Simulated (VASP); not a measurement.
Wanted: the native input for a VASP 6.6.1 run.

| Property | Result |
| --- | --- |
| Task | single point |
| Functional | PBE |
| Potentials or basis | VASP PAW PBE potentials, release 64 (Hf_pv, Cl, F) |
| Cutoff | 520 eV |
| k mesh | 12 × 12 × 6 |
| Occupations | gaussian, width 0.1 eV |
| Spin | no spin polarisation |
| Dipole correction | no |
| Further INCAR settings | ALGO = Normal; EDIFF = 1e-07; NBANDS = 27 |

The structure of HfCl2F2 lies in POSCAR:

```
HfCl2F2
1.0
    4.5355683802      0.0000000000      0.0000000000
   -2.2677841901      3.9279174378      0.0000000000
    0.0000000000      0.0000000000      4.8026255173
Hf Cl F
1 2 2
Direct
    0.6666666667      0.3333333333      0.5000000000
    0.3333333333      0.6666666667      0.0000000000
    0.6666666667      0.3333333333      0.0000000000
    0.0000000000      0.0000000000      0.2750063567
    0.0000000000      0.0000000000      0.7249936433
```

The cell was generated, and may not be a known phase.

The input as run:

INCAR

```
SYSTEM = HfCl2F2
ALGO = Normal
EDIFF = 1E-7
ENCUT = 520
GGA = PE
ISIF = 2
ISMEAR = 0
LASPH = .True.
LCHARG = .False.
LREAL = .False.
LWAVE = .False.
NBANDS = 27
NELM = 60
PREC = Accurate
SIGMA = 0.1
```

KPOINTS

```
k-points
0
Gamma
  12 12 6
  0 0 0
```

Potentials or basis: VASP PAW PBE potentials, release 64 (Hf_pv, Cl, F).

Run with:

```bash
$ cat potpaw_PBE.64/Hf_pv/POTCAR potpaw_PBE.64/Cl/POTCAR potpaw_PBE.64/F/POTCAR > POTCAR
$ mpirun -np 1 vasp_std > vasp.out
```

It gave:

```
Pressure               : -0.6 GPa
Band gap on the k mesh : zero (bands 19 and 20 overlap by 0.45 eV)
```

Caveat: spin-orbit coupling is left out, which moves the levels of the heavy elements.

Wall time 3.9 min on 1 thread of AMD EPYC 7R13 Processor (Zen 3), with other jobs on the host, peak memory 0.28 GiB.
